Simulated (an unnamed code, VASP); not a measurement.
## Two plane-wave programs on Te2Mo

```
CELL_PARAMETERS angstrom
3.50500 0.00000 0.00000
-1.75250 3.03542 0.00000
0.00000 0.00000 32.00000
ATOMIC_POSITIONS crystal
Mo 0.00000 0.00000 0.50000
Te 0.33333 0.66667 0.55677
Te 0.33333 0.66667 0.44323
```

Alike in both runs: task single point; functional PBE; dispersion D3(BJ); k mesh 9 × 9 × 1; occupations gaussian, width 0.02 eV; no spin polarisation.

|  | VASP | unnamed code |
| --- | --- | --- |
| version | VASP 6.6.1 | unnamed code |
| potentials or method | VASP PAW PBE potentials, release 64 (Mo_sv, Te), cutoff 400 eV | scalar-relativistic, plane waves, PAW |
| valence electrons in the cell | 26 | 46 |

The unnamed code gave:

```
gap on the k mesh at the Fermi level (eV) : 1.19
least direct gap on the mesh (eV)         : 1.19
rms of the force components (eV/Å)        : 0.000
```

**Question.** Which values does VASP return?

**Answer.** gap on the k mesh at the Fermi level (eV): 1.19; least direct gap on the mesh (eV): 1.19; rms of the force components (eV/Å): 0.007.

Atom by atom the forces differ by 0.007 eV/Å (rms over components). VASP's potentials hold 26 valence electrons a cell and the unnamed code's 46, so a difference there can come from the potentials and not from the codes.

Neither program's run includes spin-orbit coupling.

Run times:

|  | VASP | unnamed code |
| --- | --- | --- |
| wall time | not given | 11 s |
| run on | 1 core | 1 thread |
| processor | Intel Xeon 8259CL | Arm Neoverse V2 |
| launch command | `mpirun -np 1 vasp_std > vasp.out` | `dft run input.yaml --threads 1 --pin off --max-ram 3072MiB --backend cpu --events-out ev --progress --plain --runs-dir out` |

Each run was timed once on a host shared with other jobs, which can slow it. A run may also have computed things that aren't shown. The unnamed code was a development build.
